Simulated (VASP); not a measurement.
The system is AgAu.

```
CELL_PARAMETERS angstrom
2.93517 0.00000 0.00000
-1.46758 2.54193 0.00000
0.00000 0.00000 4.69690
ATOMIC_POSITIONS crystal
Ag 0.00000 0.00000 0.50000
Au 0.66667 0.33333 0.00000
```

Base run:

- Program: VASP 6.6.1
- Functional: PBEsol
- Potentials or basis: VASP PAW PBE potentials, release 64 (Ag, Au)
- Cutoff: 500 eV
- k mesh: 10 × 10 × 6
- Occupations: gaussian, width 0.05 eV
- Spin: non-collinear spin, zero start, spin-orbit coupling
- Starting moments: [[0.0, 0.0, 0.0], [0.0, 0.0, 0.0]] μB
- Hubbard terms: Au d U = 8.0 eV

Its results: pressure -6.9 GPa; net moment 0.00 μB per cell.

The run is repeated on the same cell with these changes: functional from PBEsol to RPBE; hubbard terms from Au d U = 8.0 eV to none. What comes out?

Pressure 5.9 GPa; net moment 0.00 μB per cell.

Several settings changed at once.

Caveats: the PAW data sets were made with another functional, which shifts forces and pressure a little; the cell stands under tension (at least some runs); the U is typed as a test and isn't derived for this compound (at least some runs); the cell stands under pressure (at least some runs).

Wall times with 2 atoms in the input: RPBE single point with spin-orbit coupling, 2.9 min; PBEsol+U single point with spin-orbit coupling, 3.9 min. They ran on one MPI rank of virtual AMD Turin. Launch command: `mpirun -np 1 vasp_ncl > vasp.out`. Each time covers all that its run computed. The hosts were shared with other jobs, which can slow a run.
